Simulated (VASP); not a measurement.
# Ho (P6_3/mmc) in VASP: single point with revPBE

Aim: the single point of Ho with revPBE.

Everything below comes from runs of VASP 6.6.1. Logs are shortened: lines on timing, memory, paths and dates and some standing lists are left out, and cuts for length are marked.

## 1. The cell of the first run

It takes space group P6_3/mmc (No. 194, hexagonal). The conventional cell has a = 3.729 Å, b = 3.729 Å, c = 6.045 Å, α = 90.00°, β = 90.00°, γ = 120.00°. Ho (site symmetry -6m2) has 12 Ho at 3.71 to 3.73 Å within 4.9 Å.

## 2. Single point, revPBE, collinear spin, antiferromagnetic start

The input, INCAR:

```
SYSTEM = Ho
  PREC = Accurate
  ENCUT = 600
  EDIFF = 1E-6
  ISMEAR = -1
  SIGMA = 0.1
  LREAL = .False.
  LASPH = .True.
  NELM = 200
  ALGO = Normal
  ISIF = 2
  LWAVE = .False.
  LCHARG = .True.
  ISPIN = 2
  MAGMOM = 3.521 -3.521
  LORBIT = 11
  LMAXMIX = 6
  GGA = RE
  LELF = .True.
  LVHAR = .True.
  NBANDS = 32
  GGA_COMPAT = .False.
```

The input, KPOINTS:

```
Automatic mesh
0
Gamma
  5 5 3
  0 0 0
```

The input, POSCAR:

```
Ho
1.0
    3.7290609452      0.0000000000      0.0000000000
   -1.8645304726      3.2294615108      0.0000000000
    0.0000000000      0.0000000000      6.0450876489
Ho
2
Direct
    0.3333333333      0.6666666667      0.2500000000
    0.6666666667      0.3333333333      0.7500000000
```

Potentials or basis: VASP PAW PBE potentials, release 64 (Ho).

On the command line:

```console
> cat potpaw_PBE.64/Ho/POTCAR > POTCAR
> mpirun -np 1 vasp_std > vasp.out
```

OUTCAR:

```text
SYSTEM = Ho
   PREC = Accurate
   ENCUT = 600
   EDIFF = 1E-6
   ISMEAR = -1
   LREAL = .False.
   LASPH = .True.
   NELM = 200
   ISIF = 2
   ISPIN = 2
   LORBIT = 11
   GGA = RE

 ion  position               nearest neighbor table
   1  0.333  0.667  0.250-   2 3.71   2 3.71   2 3.71   2 3.71   2 3.71   2 3.71
   2  0.667  0.333  0.750-   1 3.71   1 3.71   1 3.71   1 3.71   1 3.71   1 3.71

  LATTYP: Found a hexagonal cell.
 ALAT       =     3.7290609452
 C/A-ratio  =     1.6210750475

  Lattice vectors:

 A1 = (   3.7290609452,   0.0000000000,   0.0000000000)
 A2 = (  -1.8645304726,   3.2294615108,   0.0000000000)
 A3 = (   0.0000000000,   0.0000000000,   6.0450876489)

Analysis of symmetry for initial positions (statically):
=====================================================================
 Subroutine PRICEL returns:
 Original cell was already a primitive cell.

 Routine SETGRP: Setting up the symmetry group for a
 hexagonal supercell.

 Subroutine GETGRP returns: Found 24 space group operations
 (whereof 12 operations were pure point group operations)
 out of a pool of 24 trial point group operations.

The static configuration has the point symmetry D_3d.
 The point group associated with its full space group is D_6h.

Analysis of symmetry for dynamics (positions and initial velocities):
=====================================================================
 Subroutine PRICEL returns:
 Original cell was already a primitive cell.

 Routine SETGRP: Setting up the symmetry group for a
 hexagonal supercell.

 Subroutine GETGRP returns: Found 24 space group operations
 (whereof 12 operations were pure point group operations)
 out of a pool of 24 trial point group operations.

The dynamic configuration has the point symmetry D_3d.
 The point group associated with its full space group is D_6h.

Analysis of structural, dynamic, and magnetic symmetry:
=====================================================================
 Subroutine PRICEL returns:
 Original cell was already a primitive cell.

 Routine SETGRP: Setting up the symmetry group for a
 hexagonal supercell.

[... 106 lines left out ...]
   EFERMI_NEDOS =   21; number of points for ismear=-14 and -15
   IALGO  =     38    algorithm
   IMIX   =      4    mixing-type and parameters
     AMIX     =   0.40;   BMIX     =  1.00
     AMIX_MAG =   1.60;   BMIX_MAG =  1.00
  volume/ion in A,a.u.               =      36.40       245.64
  Fermi-wavevector in a.u.,A,eV,Ry     =   1.362847  2.575408 25.270818  1.857353
  Thomas-Fermi vector in A             =   2.489301
   LORBIT       =     11    0 simple, 1 ext, 2 COOP (PROOUT), +10 PAW based schemes
   GGA     = RE    functional components
   LHFCALC =     F    Hartree Fock is set to
   AEXX    =    0.0000 exact exchange contribution
   IVDW    =     0    specifies the selected vdW correction
   LEPSILON=     F    determine dielectric tensor
   LRPA    =     F    only Hartree local field effects (RPA)
 spin polarized calculation
  energy-cutoff  :      600.00
  volume of cell :       72.80
 maximum number of plane-waves:      2479
 NGX is ok and might be reduce to    30

 number of electron      41.9999978 magnetization       0.0000000

 number of electron      41.9999978 magnetization      -0.0000000

 Free energy of the ion-electron system (eV)
  ---------------------------------------------------
  ext. energy  EPLUGINS =         0.00000000
  ---------------------------------------------------
  free energy    TOTEN  =       -12.75726985 eV

  energy without entropy =      -12.47027506  energy(sigma->0) =      -12.61377246

 E-fermi :   2.1370     XC(G=0):  -9.3526

 val. band max:        2.1063059178   @ k =   0.4000   0.2000   0.0000
 cond. band min:       2.2576881907   @ k =   0.4000   0.0000   0.3333
 fundamental gap:      0.1513822729
 Fermi energy:         2.1369677621

 spin component 1

 k-point     1 :       0.0000    0.0000    0.0000
  band No.  band energies     occupation
      1     -46.2102      1.00000
      2     -44.6231      1.00000
      3     -21.3639      1.00000
      4     -20.9999      1.00000
      5     -20.9999      1.00000
      6     -20.1366      1.00000
[... 339 lines left out ...]
     31       7.2784      0.00000
     32       7.8280      0.00000
 Fermi energy:         2.1369677621

 spin component 2

 k-point     1 :       0.0000    0.0000    0.0000
  band No.  band energies     occupation
      1     -46.2102      1.00000
      2     -44.6231      1.00000
      3     -21.3639      1.00000
      4     -20.9999      1.00000
      5     -20.9999      1.00000
      6     -20.1366      1.00000
[... 339 lines left out ...]
     31       7.2784      0.00000
     32       7.8281      0.00000

------------------------ aborting loop because EDIFF is reached ----------------------------------------

  FORCE on cell =-STRESS in cart. coord.  units (eV):
  Direction    XX          YY          ZZ          XY          YZ          ZX
  --------------------------------------------------------------------------------------
  -------------------------------------------------------------------------------------
  Total        0.1099646      0.1099646     -0.0577509      0.0000000     -0.0000000      0.0000000
  in kB        2.4200890      2.4200890     -1.2709744      0.0000000     -0.0000000      0.0000000
  external PRESSURE =       1.1897345 kB  Pullay stress =       0.0000000 kB

 VOLUME and BASIS-vectors are now :
 -----------------------------------------------------------------------------
  energy-cutoff  :      600.00
  volume of cell :       72.80
      direct lattice vectors                 reciprocal lattice vectors
     3.729060945  0.000000000  0.000000000     0.268164027  0.154824573  0.000000000
    -1.864530473  3.229461511  0.000000000     0.000000000  0.309649146  0.000000000
     0.000000000  0.000000000  6.045087649     0.000000000  0.000000000  0.165423573

 POSITION                                       TOTAL-FORCE (eV/Angst)
 -----------------------------------------------------------------------------------
     -0.00000      2.15297      1.51127        -0.000000      0.000000      0.000000
      1.86453      1.07649      4.53382         0.000000     -0.000000      0.000000
 -----------------------------------------------------------------------------------
    total drift:                               -0.000000      0.000000     -0.000000

  FREE ENERGIE OF THE ION-ELECTRON SYSTEM (eV)
  ---------------------------------------------------
  free  energy   TOTEN  =       -12.7572698490 eV

  energy  without entropy=      -12.4702750632  energy(sigma->0) =      -12.61377246

 total charge

# of ion       s       p       d       f       tot
--------------------------------------------------
    1        2.112   5.721   0.332  10.366  18.532
    2        2.112   5.721   0.332  10.366  18.532
--------------------------------------------------
tot          4.225  11.443   0.664  20.732  37.063

 magnetization (x)

# of ion       s       p       d       f       tot
--------------------------------------------------
    1        0.006  -0.026   0.038   3.426   3.445
    2       -0.006   0.026  -0.038  -3.426  -3.445
--------------------------------------------------
tot          0.000   0.000   0.000   0.000   0.000
```

stdout:

```text
POSCAR found type information on POSCAR Ho
 POSCAR found :  1 types and       2 ions
 scaLAPACK will be used
 -----------------------------------------------------------------------------
|                                                                             |
|                                                                             |
|     You enforced a specific xc type in the INCAR file but a different       |
|     I HOPE YOU KNOW WHAT YOU ARE DOING!                                     |
|                                                                             |
 -----------------------------------------------------------------------------

 LDA part: xc-table for (Slater+PW92), standard interpolation
 POSCAR, INCAR and KPOINTS ok, starting setup
 FFT: planning ... GRIDC
 FFT: planning ... GRID_SOFT
 FFT: planning ... GRID
 WAVECAR not read
 entering main loop
```

It took 2.5 min on 1 thread of Intel Xeon 8481C, shared host; peak memory 0.26 GiB.

Results:

| Quantity | Value |
| --- | --- |
| Free energy | -12.7573 eV |
| Pressure | 0.1 GPa |
| Band gap on the k mesh | zero (filled and empty bands overlap) |
| Net moment | 0.00 μB per cell |
| Site moments | Ho +3.44, -3.44 μB |
| Valence electrons inside the program's atomic spheres | Ho 18.53 |

Caveat: the k points lie up to 0.39 Å⁻¹ apart; the magnetic or orbital state may not be the lowest; the antiferromagnetic order is the one typed at the start, and another may lie lower; the PAW data sets were made with another functional, which shifts forces and pressure a little; spin-orbit coupling is left out, which moves the levels of the heavy elements; semilocal functionals describe open f shells poorly, which spoils levels, moments and volumes. The state reached can hang on the start; a lower one may exist.

The gap in the log of VASP goes by the Fermi energy; the results here count the filled bands.